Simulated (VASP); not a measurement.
Al2TeP3:

```
CELL_PARAMETERS angstrom
6.03530 0.00000 0.00000
-3.01765 5.22672 0.00000
0.00000 0.00000 3.51866
ATOMIC_POSITIONS crystal
Al 0.33333 0.66667 0.00000
Al 0.66667 0.33333 0.00000
Te 0.00000 0.00000 0.00000
P 0.50000 0.00000 0.50000
P 0.50000 0.50000 0.50000
P 0.00000 0.50000 0.50000
```

The cell was generated, and may not be a known phase.

| Property | Result |
| --- | --- |
| Program | VASP 6.6.1 |
| Task | relaxation of cell and atoms |
| Functional | PBE |
| Potentials or basis | VASP PAW PBE potentials, release 64 (Al, Te, P) |
| Cutoff | 600 eV |
| k mesh | 6 × 6 × 10 |
| Occupations | gaussian, width 0.1 eV |
| Spin | no spin polarisation |

At the start: pressure 2.1 GPa; volume 18.50 Å³/atom.

Problem. Where does the relaxation end?

Solution. Over 5 steps the energy falls by 3.1 meV/atom and the volume is 19.00 Å³/atom (+2.7 %); space group P6/mmm (No. 191, to 0.1 Å) before and after.

Step by step:
| step | energy change (eV) | largest force (eV/Å) | pressure (GPa) | volume (Å³) |
| --- | --- | --- | --- | --- |
| 1 | 0.0000 | 0.0000 | 2.06 | 111.00 |
| 2 | -0.0146 | 0.0000 | -0.72 | 114.86 |
| 3 | -0.0174 | 0.0000 | 0.04 | 113.74 |
| 4 | -0.0184 | 0.0000 | 0.02 | 113.91 |
| 5 | -0.0186 | 0.0000 | 0.01 | 114.02 |

Final structure:
```
CELL_PARAMETERS angstrom
6.10013 0.00000 0.00000
-3.05006 5.28286 0.00000
0.00000 0.00000 3.53818
ATOMIC_POSITIONS crystal
Al 0.33333 0.66667 0.00000
Al 0.66667 0.33333 0.00000
Te 0.00000 0.00000 0.00000
P 0.50000 0.00000 0.50000
P 0.50000 0.50000 0.50000
P 0.00000 0.50000 0.50000
```

Caveat: an odd number of electrons without spin polarisation forces a metal; a magnetic or distorted state may lie lower.

Cost: the PBE cell relaxation behind this (6 atoms in its input) took 2.4 min of wall time on one MPI rank of Intel Xeon Platinum 8488C (Sapphire Rapids). The command was `mpirun -np 1 vasp_std > vasp.out`. The host was shared with other jobs.
